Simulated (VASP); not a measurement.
# HfTa2 (Fd-3m) in VASP: notebook, part 2 of 2

VASP 6.6.1. The steps go on from the part before.

### Step 3. Single point, PBEsol

File INCAR:

```
SYSTEM = HfTa2
ALGO = Normal ; EDIFF = 1E-6
ENCUT = 500 ; GGA = PS
GGA_COMPAT = .False. ; ISIF = 2
ISMEAR = -5 ; LASPH = .True.
LCHARG = .True. ; LELF = .True.
LREAL = .False. ; LVHAR = .True.
LWAVE = .False. ; NBANDS = 41
NELM = 120 ; PREC = Accurate
SIGMA = 0.1
```

File KPOINTS:

```
k-points
0
Gamma
  4 4 4
  0 0 0
```

File POSCAR:

```
HfTa2
1.0
    0.0000000000      3.8288930000      3.8288930000
    3.8288930000      0.0000000000      3.8288930000
    3.8288930000      3.8288930000      0.0000000000
Ta Hf
4 2
Direct
    0.6250000000      0.6250000000      0.6250000000
    0.1250000000      0.6250000000      0.6250000000
    0.6250000000      0.6250000000      0.1250000000
    0.6250000000      0.1250000000      0.6250000000
    0.0000000000      0.0000000000      0.0000000000
    0.2500000000      0.2500000000      0.2500000000
```

Potentials or basis: VASP PAW PBE potentials, release 64 (Ta_pv, Hf_pv).

Run with:

```console
$ cat potpaw_PBE.64/Ta_pv/POTCAR potpaw_PBE.64/Hf_pv/POTCAR > POTCAR
$ mpirun -np 1 vasp_std > vasp.out
```

OUTCAR:

```text
SYSTEM = HfTa2
   EDIFF = 1E-6
   ENCUT = 500
   GGA = PS
   ISIF = 2
   ISMEAR = -5
   LASPH = .True.
   LREAL = .False.
   NELM = 120
   PREC = Accurate

 ion  position               nearest neighbor table
   1  0.625  0.625  0.625-   2 2.71   3 2.71   4 2.71   3 2.71   4 2.71   2 2.71   6 3.17   5 3.17
                             6 3.17   5 3.17   6 3.17   5 3.17
   2  0.125  0.625  0.625-   1 2.71   3 2.71   4 2.71   1 2.71   3 2.71   4 2.71   6 3.17   5 3.17
                             5 3.17   6 3.17   5 3.17   6 3.17
   3  0.625  0.625  0.125-   1 2.71   1 2.71   2 2.71   4 2.71   4 2.71   2 2.71   6 3.17   5 3.17
                             6 3.17   5 3.17   6 3.17   5 3.17
   4  0.625  0.125  0.625-   1 2.71   3 2.71   1 2.71   2 2.71   3 2.71   2 2.71   6 3.17   5 3.17
                             6 3.17   5 3.17   6 3.17   5 3.17
   5  0.000  0.000  0.000-   2 3.17   3 3.17   4 3.17   1 3.17   2 3.17   3 3.17   1 3.17   2 3.17
                             4 3.17   1 3.17   3 3.17   4 3.17   6 3.32   6 3.32   6 3.32   6 3.32
   6  0.250  0.250  0.250-   2 3.17   3 3.17   4 3.17   1 3.17   2 3.17   4 3.17   1 3.17   2 3.17
                             3 3.17   1 3.17   3 3.17   4 3.17   5 3.32   5 3.32   5 3.32   5 3.32

  LATTYP: Found a face centered cubic cell.
 ALAT       =     7.6577860000

  Lattice vectors:

 A1 = (   0.0000000000,   3.8288930000,   3.8288930000)
 A2 = (   3.8288930000,   0.0000000000,   3.8288930000)
 A3 = (   3.8288930000,   3.8288930000,   0.0000000000)

Analysis of symmetry for initial positions (statically):
=====================================================================
 Subroutine PRICEL returns:
 Original cell was already a primitive cell.

 Routine SETGRP: Setting up the symmetry group for a
 face centered cubic supercell.

 Subroutine GETGRP returns: Found 48 space group operations
 (whereof 24 operations were pure point group operations)
 out of a pool of 48 trial point group operations.

The static configuration has the point symmetry T_d .
 The point group associated with its full space group is O_h .
[... 129 lines left out ...]
  Fermi-wavevector in a.u.,A,eV,Ry     =   1.357433  2.565176 25.070410  1.842623
  Thomas-Fermi vector in A             =   2.484351
   LORBIT       =      0    0 simple, 1 ext, 2 COOP (PROOUT), +10 PAW based schemes
   GGA     = PS    functional components
   LHFCALC =     F    Hartree Fock is set to
   AEXX    =    0.0000 exact exchange contribution
   IVDW    =     0    specifies the selected vdW correction
   LEPSILON=     F    determine dielectric tensor
   LRPA    =     F    only Hartree local field effects (RPA)
 non-spin polarized calculation
 Fermi weights with tetrahedron method with Bloechl corrections
  energy-cutoff  :      500.00
  volume of cell :      112.27
 maximum number of plane-waves:      2884
   NGX = 19   NGY = 19   NGZ = 19

 number of electron      64.0000010 magnetization

 Free energy of the ion-electron system (eV)
  ---------------------------------------------------
  ext. energy  EPLUGINS =         0.00000000
  ---------------------------------------------------
  free energy    TOTEN  =       -70.61459977 eV

  energy without entropy =      -70.61459977  energy(sigma->0) =      -70.61459977

 E-fermi :   5.0324     XC(G=0): -12.3865

 val. band max:        5.0217410191   @ k =   0.0000   0.0000   0.0000
 cond. band min:       5.0330119062   @ k =   0.5000   0.0000   0.0000
 fundamental gap:      0.0112708870
 Fermi energy:         5.0323893415

 k-point     1 :       0.0000    0.0000    0.0000
  band No.  band energies     occupation
      1     -29.7021      2.00000
      2     -28.7455      2.00000
      3     -28.7455      2.00000
      4     -28.7455      2.00000
      5     -28.4301      2.00000
      6     -28.4301      2.00000
[... 341 lines left out ...]
     40       8.8448      0.00000
     41       9.0577      0.00000

------------------------ aborting loop because EDIFF is reached ----------------------------------------

  FORCE on cell =-STRESS in cart. coord.  units (eV):
  Direction    XX          YY          ZZ          XY          YZ          ZX
  --------------------------------------------------------------------------------------
  -------------------------------------------------------------------------------------
  Total        4.2314947      4.2314947      4.2314947      0.0000000      0.0000000     -0.0000000
  in kB       60.3885628     60.3885628     60.3885628      0.0000000      0.0000000     -0.0000000
  external PRESSURE =      60.3885628 kB  Pullay stress =       0.0000000 kB

 VOLUME and BASIS-vectors are now :
 -----------------------------------------------------------------------------
  energy-cutoff  :      500.00
  volume of cell :      112.27
      direct lattice vectors                 reciprocal lattice vectors
     0.000000000  3.828893000  3.828893000    -0.130586047  0.130586047  0.130586047
     3.828893000  0.000000000  3.828893000     0.130586047 -0.130586047  0.130586047
     3.828893000  3.828893000  0.000000000     0.130586047  0.130586047 -0.130586047

 POSITION                                       TOTAL-FORCE (eV/Angst)
 -----------------------------------------------------------------------------------
      4.78612      4.78612      4.78612        -0.000000      0.000000     -0.000000
      4.78612      2.87167      2.87167        -0.000000      0.000000     -0.000000
      2.87167      2.87167      4.78612        -0.000000      0.000000     -0.000000
      2.87167      4.78612      2.87167        -0.000000      0.000000     -0.000000
      0.00000      0.00000      0.00000        -0.000000     -0.000000     -0.000000
      1.91445      1.91445      1.91445         0.000000      0.000000      0.000000
 -----------------------------------------------------------------------------------
    total drift:                                0.000000      0.000000      0.000000

  FREE ENERGIE OF THE ION-ELECTRON SYSTEM (eV)
  ---------------------------------------------------
  free  energy   TOTEN  =       -70.6145997719 eV

  energy  without entropy=      -70.6145997719  energy(sigma->0) =      -70.61459977
```

OSZICAR:

```text
N       E                     dE             d eps       ncg     rms          rms(c)
DAV:   1     0.532637819230E+03    0.53264E+03   -0.34248E+04   664   0.154E+03
DAV:   2    -0.461799994443E+02   -0.57882E+03   -0.56056E+03   736   0.446E+02
DAV:   3    -0.728436913917E+02   -0.26664E+02   -0.24429E+02   846   0.809E+01
[... 11 lines left out ...]
DAV:  15    -0.706145997074E+02   -0.75760E-04   -0.51220E-07   506   0.330E-03    0.700E-03
DAV:  16    -0.706146037962E+02   -0.40889E-05   -0.19176E-07   456   0.188E-03    0.406E-04
DAV:  17    -0.706146016319E+02    0.21643E-05   -0.48496E-08   439   0.847E-04    0.544E-04
DAV:  18    -0.706145993861E+02    0.22458E-05   -0.14667E-08   423   0.507E-04    0.244E-04
DAV:  19    -0.706145997719E+02   -0.38575E-06   -0.57457E-09   412   0.234E-04
   1 F= -.70614600E+02 E0= -.70614600E+02  d E =0.000000E+00
```

Wall time 84 s (1 thread of Intel Xeon 8481C, shared host); peak memory 0.25 GiB.

Results:

* Free energy: -70.6146 eV
* Pressure: 6.0 GPa
* Band gap on the k mesh: zero (bands 32 and 33 overlap by 0.85 eV)

Caveat: the cell stands under pressure; the PAW data sets were made with another functional, which shifts forces and pressure a little; spin-orbit coupling is left out, which moves the levels of the heavy elements; tetrahedron occupations give inexact forces and stress in metals.

The gap in the log of VASP goes by the Fermi energy; the results here count the filled bands.